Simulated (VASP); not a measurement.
# AlGaN2 (P1) in VASP: single point with LDA

Aim: the single point of AlGaN2 with LDA.

All numbers are computed with VASP 6.6.1; they aren't measurements. Logs are shortened: lines on timing, memory, paths and dates and some standing lists are left out, and cuts for length are marked.

**1. The cell of the first run**

The typed cell holds 4 atoms: a = 3.092 Å, b = 3.142 Å, c = 4.417 Å, α = 88.35°, β = 91.52°, γ = 90.04°.

**2. Single point, LDA (atoms moved at random and the cell strained at random)**

The input, INCAR:

```
  PREC = Accurate
  ENCUT = 600
  EDIFF = 1E-6
  ISMEAR = 0
  SIGMA = 0.05
  LREAL = False
  LASPH = True
  NELM = 120
  ALGO = Normal
  ISIF = 2
  LWAVE = False
  LCHARG = True
  LELF = True
  LVHAR = True
  NBANDS = 21
  GGA_COMPAT = False
```

The input, KPOINTS:

```
regular mesh
0
Gamma
  8 8 6
```

The input, POSCAR:

```
AlGaN2
1.0
    3.0913069264     -0.0007834246     -0.0414130761
   -0.0007834246      3.1413798598      0.0451608846
   -0.0582831153      0.0635576318      4.4162908574
Al Ga N
1 1 2
Direct
    0.5092470768      0.5035144384      0.4984961190
    0.0002077846      0.0134089057     -0.0082751658
    0.4991146584     -0.0155380308      0.7397469056
   -0.0085695197      0.4986146866      0.2700321412
```

Potentials or basis: VASP PAW LDA potentials, release 64 (Al, Ga_d, N).

The run is started by

```console
$ cat potpaw_LDA.64/Al/POTCAR potpaw_LDA.64/Ga_d/POTCAR potpaw_LDA.64/N/POTCAR > POTCAR
$ mpirun -np 1 vasp_std > vasp.out
```

OUTCAR:

```text
PREC = Accurate
   ENCUT = 600
   EDIFF = 1E-6
   ISMEAR = 0
   LREAL = False
   LASPH = True
   NELM = 120
   ISIF = 2

 ion  position               nearest neighbor table
   1  0.509  0.504  0.498-   4 1.82   4 1.87   3 1.87   3 1.92   2 3.01   2 3.10   2 3.10   2 3.11
                             2 3.14   2 3.14
   2  0.000  0.013  0.992-   3 1.89   3 1.93   4 1.99   4 2.00   1 3.01   1 3.10   1 3.10   1 3.11
                             1 3.14   1 3.14
   3  0.499  0.984  0.740-   1 1.87   2 1.89   1 1.92   2 1.93
   4  0.991  0.499  0.270-   1 1.82   1 1.87   2 1.99   2 2.00

  LATTYP: Found a triclinic cell.
 ALAT       =     7.6938345466
 B/A-ratio  =     0.9011897115
 C/A-ratio  =     1.4919091837
 COS(alpha) =     0.0006230709
 COS(beta)  =     0.6882146868
 COS(gamma) =     0.7225498466

  Lattice vectors:

 A1 = (   6.2408969681,  -0.0651244810,  -4.4991170096)
 A2 = (   6.1818304282,   3.1398130106,  -0.0376652676)
 A3 = (   3.2094400062,  -6.4106584078,  -8.9643165601)

Analysis of symmetry for initial positions (statically):
=====================================================================
 Subroutine PRICEL returns:
 Original cell was already a primitive cell.

 Routine SETGRP: Setting up the symmetry group for a
 triclinic supercell.

 Subroutine GETGRP returns: Found  1 space group operations
 (whereof  1 operations were pure point group operations)
 out of a pool of  2 trial point group operations.

The static configuration has the point symmetry C_1 .

Analysis of symmetry for dynamics (positions and initial velocities):
=====================================================================
 Subroutine PRICEL returns:
 Original cell was already a primitive cell.

 Routine SETGRP: Setting up the symmetry group for a
 triclinic supercell.

 Subroutine GETGRP returns: Found  1 space group operations
 (whereof  1 operations were pure point group operations)
 out of a pool of  2 trial point group operations.

The dynamic configuration has the point symmetry C_1 .

 Subroutine INISYM returns: Found  1 space group operations
 (whereof  1 operations are pure point group operations),
 and found     1 'primitive' translations

----------------------------------------------------------------------------------------

                                     Primitive cell

  volume of cell :      42.8700

  direct lattice vectors                    reciprocal lattice vectors
     3.091306926 -0.000783425 -0.041413076     0.323544979  0.000019308  0.004269642
    -0.000783425  3.141379860  0.045160885     0.000019308  0.318397324 -0.004582002
    -0.058283115  0.063557632  4.416290857     0.003033795 -0.003255742  0.226521255

  length of vectors
     3.091584411  3.141704560  4.417132716     0.323573150  0.318430293  0.226564963

  position of ions in fractional coordinates (direct lattice)
     0.509247077  0.503514438  0.498496119
     0.000207785  0.013408906  0.991724834
     0.499114658  0.984461969  0.739746906
     0.991430480  0.498614687  0.270032141

  ion indices of the primitive-cell ions
   primitive index   ion index
                 1           1
                 2           2
                 3           3
                 4           4

----------------------------------------------------------------------------------------

 KPOINTS: regular mesh

Automatic generation of k-mesh.
 Grid dimensions read from file:
 generate k-points for:    8    8    6

 Generating k-lattice:

  Cartesian coordinates                     Fractional coordinates (reciprocal lattice)
     0.040443122  0.000002413  0.000533705     0.125000000  0.000000000  0.000000000
     0.000002413  0.039799666 -0.000572750     0.000000000  0.125000000  0.000000000
     0.000505632 -0.000542624  0.037753542     0.000000000  0.000000000  0.166666667

  Length of vectors
     0.040446644  0.039803787  0.037760827

  Shift w.r.t. Gamma in fractional coordinates (k-lattice)
     0.000000000  0.000000000  0.000000000

 Subroutine IBZKPT returns following result:
 ===========================================

 Found    196 irreducible k-points:

 Following reciprocal coordinates:
            Coordinates               Weight
  0.000000  0.000000  0.000000      1.000000
  0.125000  0.000000  0.000000      2.000000
  0.250000  0.000000  0.000000      2.000000
  0.375000 -0.000000 -0.000000      2.000000
  0.500000  0.000000  0.000000      1.000000
 -0.000000  0.125000 -0.000000      2.000000
[... 16 lines left out ...]
  0.125000  0.375000 -0.000000      2.000000
  0.250000  0.375000  0.000000      2.000000
 [... further k-points ...]
   k-points           NKPTS =    196   k-points in BZ     NKDIM =    196   number of bands    NBANDS=     21
   number of dos      NEDOS =    301   number of ions     NIONS =      4
   total plane-waves  NPLWV =  28224
   dimension x,y,z NGX =    28 NGY =   28 NGZ =   36
   dimension x,y,z NGXF=    56 NGYF=   56 NGZF=   72
   ions per type =               1   1   2
   NGX,Y,Z   is equivalent  to a cutoff of  15.06, 14.82, 13.55 a.u.
   NGXF,Y,Z  is equivalent  to a cutoff of  30.11, 29.63, 27.10 a.u.
 SYSTEM =  unknown system
   PREC   = accura    normal or accurate (medium, high low for compatibility)
   ISTART =      0    job   : 0-new  1-cont  2-samecut
   ICHARG =      2    charge: 1-file 2-atom 10-const
   ISPIN  =      1    spin polarized calculation?
   LNONCOLLINEAR =      F non collinear calculations
   LSORBIT =      F    spin-orbit coupling
   LASPH  =      T    aspherical Exc in radial PAW
   ENCUT  =  600.0 eV  44.10 Ry    6.64 a.u.   6.17  6.27  8.82*2*pi/ulx,y,z
   NELM   =    120;   NELMIN=  2; NELMDL= -5     # of ELM steps
   EDIFF  = 0.1E-05   stopping-criterion for ELM
   LREAL  =      F    real-space projection
   EDIFFG = 0.1E-04   stopping-criterion for IOM
   NSW    =      0    number of steps for IOM
   IBRION =     -1    ionic relax: 0-MD 1-quasi-New 2-CG
   NFREE  =      0    steps in history (QN), initial steepest desc. (CG)
   ISIF   =      2    stress and relaxation
   ISYM   =      2    0-nonsym 1-usesym 2-fastsym
   POTIM  = 0.5000    time-step for ionic-motion
   TEBEG  =    0.0;   TEEND  =   0.0 temperature during run
   PSTRESS=    0.0 pullay stress
   NELECT =      26.0000    total number of electrons
   NUPDOWN=      -1.0000    fix difference up-down
   EMIN   =  10.00;   EMAX   =-10.00  energy-range for DOS
   EFERMI =   0.00;   METHOD = LEGACY
   ISMEAR =     0;   SIGMA  =   0.05  broadening in eV -4-tet -1-fermi 0-gaus
   EFERMI_NEDOS =   21; number of points for ismear=-14 and -15
   IALGO  =     38    algorithm
   IMIX   =      4    mixing-type and parameters
     AMIX     =   0.40;   BMIX     =  1.00
     AMIX_MAG =   1.60;   BMIX_MAG =  1.00
  volume/ion in A,a.u.               =      10.72        72.33
  Fermi-wavevector in a.u.,A,eV,Ry     =   1.385739  2.618667 26.126892  1.920272
  Thomas-Fermi vector in A             =   2.510121
   LORBIT       =      0    0 simple, 1 ext, 2 COOP (PROOUT), +10 PAW based schemes
   GGA     = CA    functional components
   LHFCALC =     F    Hartree Fock is set to
   AEXX    =    0.0000 exact exchange contribution
   IVDW    =     0    specifies the selected vdW correction
   LEPSILON=     F    determine dielectric tensor
   LRPA    =     F    only Hartree local field effects (RPA)
 non-spin polarized calculation
 Gauss-broadening in eV      SIGMA  =   0.05
  energy-cutoff  :      600.00
  volume of cell :       42.87
 maximum number of plane-waves:      1452
 NGX is ok and might be reduce to    28
   NGX = 13   NGY = 13   NGZ = 17

 number of electron      26.0000001 magnetization

 Free energy of the ion-electron system (eV)
  ---------------------------------------------------
  ext. energy  EPLUGINS =         0.00000000
  ---------------------------------------------------
  free energy    TOTEN  =       -30.18250723 eV

  energy without entropy =      -30.18250723  energy(sigma->0) =      -30.18250723

 E-fermi :   5.9581     XC(G=0): -11.8127

 val. band max:        5.6974368856   @ k =   0.0000   0.0000   0.0000
 cond. band min:       8.4844603748   @ k =   0.0000   0.0000   0.0000
 fundamental gap:      2.7870234892
 Fermi energy:         5.9581021888

 k-point     1 :       0.0000    0.0000    0.0000
  band No.  band energies     occupation
      1      -9.9388      2.00000
      2      -8.5021      2.00000
      3      -7.5973      2.00000
      4      -7.5522      2.00000
      5      -7.5282      2.00000
      6      -7.3786      2.00000
[... 13 lines left out ...]
     20      18.2563      0.00000
     21      20.5017      0.00000

 k-point     2 :       0.1250    0.0000    0.0000
  band No.  band energies     occupation
      1      -9.7985      2.00000
      2      -8.4942      2.00000
      3      -7.6072      2.00000
      4      -7.5485      2.00000
      5      -7.5047      2.00000
      6      -7.3918      2.00000
[... 13 lines left out ...]
     20      18.0949      0.00000
     21      20.0222      0.00000

 k-point     3 :       0.2500    0.0000    0.0000
  band No.  band energies     occupation
      1      -9.4360      2.00000
      2      -8.4761      2.00000
      3      -7.5938      2.00000
      4      -7.5399      2.00000
      5      -7.4290      2.00000
      6      -7.4141      2.00000
[... 13 lines left out ...]
     20      17.6604      0.00000
     21      18.9883      0.00000

 k-point     4 :       0.3750   -0.0000   -0.0000
  band No.  band energies     occupation
      1      -9.0618      2.00000
      2      -8.4357      2.00000
      3      -7.5493      2.00000
      4      -7.5281      2.00000
      5      -7.4561      2.00000
      6      -7.1729      2.00000
[... 13 lines left out ...]
     20      17.1561      0.00000
     21      18.0308      0.00000

 k-point     5 :       0.5000    0.0000    0.0000
  band No.  band energies     occupation
      1      -8.9275      2.00000
      2      -8.3953      2.00000
      3      -7.5354      2.00000
      4      -7.5156      2.00000
      5      -7.4694      2.00000
      6      -6.8138      2.00000
[... 13 lines left out ...]
     20      17.1500      0.00000
     21      17.5889      0.00000

 k-point     6 :      -0.0000    0.1250   -0.0000
  band No.  band energies     occupation
      1      -9.8065      2.00000
      2      -8.5001      2.00000
      3      -7.5953      2.00000
      4      -7.5663      2.00000
      5      -7.5008      2.00000
      6      -7.3887      2.00000
[... 13 lines left out ...]
     20      18.0847      0.00000
     21      20.0733      0.00000

 k-point     7 :       0.1250    0.1250   -0.0000
  band No.  band energies     occupation
      1      -9.6719      2.00000
      2      -8.4894      2.00000
      3      -7.6048      2.00000
      4      -7.5553      2.00000
      5      -7.4793      2.00000
      6      -7.4008      2.00000
[... 13 lines left out ...]
     20      17.9003      0.00000
     21      18.8924      0.00000
[... 291 lines left out ...]
      1      -9.0688      2.00000
      2      -8.4425      2.00000
      3      -7.5785      2.00000
      4      -7.5023      2.00000
      5      -7.4777      2.00000
      6      -7.2426      2.00000
[... 13 lines left out ...]
     20      17.3853      0.00000
     21      18.5342      0.00000

 k-point    21 :      -0.1250    0.2500    0.0000
  band No.  band energies     occupation
      1      -9.3406      2.00000
      2      -8.4892      2.00000
      3      -7.5995      2.00000
      4      -7.5378      2.00000
      5      -7.4417      2.00000
      6      -7.3713      2.00000
[... 13 lines left out ...]
     20      17.9549      0.00000
     21      18.1833      0.00000

 k-point    22 :      -0.0000    0.3750    0.0000
  band No.  band energies     occupation
      1      -9.0453      2.00000
      2      -8.5466      2.00000
      3      -7.5841      2.00000
      4      -7.5221      2.00000
      5      -7.4377      2.00000
      6      -7.1780      2.00000
[... 13 lines left out ...]
     20      17.6328      0.00000
     21      18.4358      0.00000

 k-point    23 :       0.1250    0.3750   -0.0000
  band No.  band energies     occupation
      1      -8.9675      2.00000
      2      -8.5176      2.00000
      3      -7.5882      2.00000
      4      -7.5010      2.00000
      5      -7.4621      2.00000
      6      -7.1122      2.00000
[... 13 lines left out ...]
     20      17.9844      0.00000
     21      18.5759      0.00000

 k-point    24 :       0.2500    0.3750    0.0000
  band No.  band energies     occupation
      1      -8.8073      2.00000
      2      -8.4437      2.00000
      3      -7.5498      2.00000
      4      -7.5175      2.00000
      5      -7.4637      2.00000
      6      -6.9034      2.00000
[... 13 lines left out ...]
     20      18.0997      0.00000
     21      18.8845      0.00000

 [... further k-points ...]

------------------------ aborting loop because EDIFF is reached ----------------------------------------

  FORCE on cell =-STRESS in cart. coord.  units (eV):
  Direction    XX          YY          ZZ          XY          YZ          ZX
  --------------------------------------------------------------------------------------
  -------------------------------------------------------------------------------------
  Total        1.8352942     -1.6706768     -0.3215474     -0.0326184     -0.7088538      0.9125321
  in kB       68.5902950    -62.4380634    -12.0171652     -1.2190449    -26.4919353     34.1039861
  external PRESSURE =      -1.9549779 kB  Pullay stress =       0.0000000 kB

 VOLUME and BASIS-vectors are now :
 -----------------------------------------------------------------------------
  energy-cutoff  :      600.00
  volume of cell :       42.87
      direct lattice vectors                 reciprocal lattice vectors
     3.091306926 -0.000783425 -0.041413076     0.323544979  0.000019308  0.004269642
    -0.000783425  3.141379860  0.045160885     0.000019308  0.318397324 -0.004582002
    -0.058283115  0.063557632  4.416290857     0.003033795 -0.003255742  0.226521255

 POSITION                                       TOTAL-FORCE (eV/Angst)
 -----------------------------------------------------------------------------------
      1.54479      1.61301      2.20315        -0.729704     -0.448731      0.297774
     -0.05717      0.10515      4.38034         0.241854     -0.369694      1.144534
      1.49903      3.13919      3.29073        -0.207302      0.694616     -0.154243
      3.04869      1.58272      1.17400         0.695152      0.123809     -1.288064
 -----------------------------------------------------------------------------------
    total drift:                               -0.000277      0.000015      0.000238

  FREE ENERGIE OF THE ION-ELECTRON SYSTEM (eV)
  ---------------------------------------------------
  free  energy   TOTEN  =       -30.1825072267 eV

  energy  without entropy=      -30.1825072267  energy(sigma->0) =      -30.18250723
```

Wall time 2.5 min (1 thread of Intel Xeon 6975P-C, shared host); peak memory 0.32 GiB.

Results:

```
Free energy            : -30.1825 eV
Pressure               : -0.2 GPa
Largest force          : 1.469 eV/Å
Band gap on the k mesh : 2.79 eV, direct
```

Forces in eV/Å, atoms in the order of the input:
```
Al  -0.730 -0.449  0.298
Ga   0.242 -0.370  1.145
N   -0.207  0.695 -0.154
N    0.695  0.124 -1.288
```

Stress tensor (GPa, compression positive):
```
 6.86 -0.12  3.41
-0.12 -6.24 -2.65
 3.41 -2.65 -1.20
```

Caveat: the cell differs from its parent crystal (atoms moved at random and the cell strained at random); forces of over 1 eV/Å act on the atoms, so gaps and moduli don't describe the material at rest. A k mesh can miss the band edges.
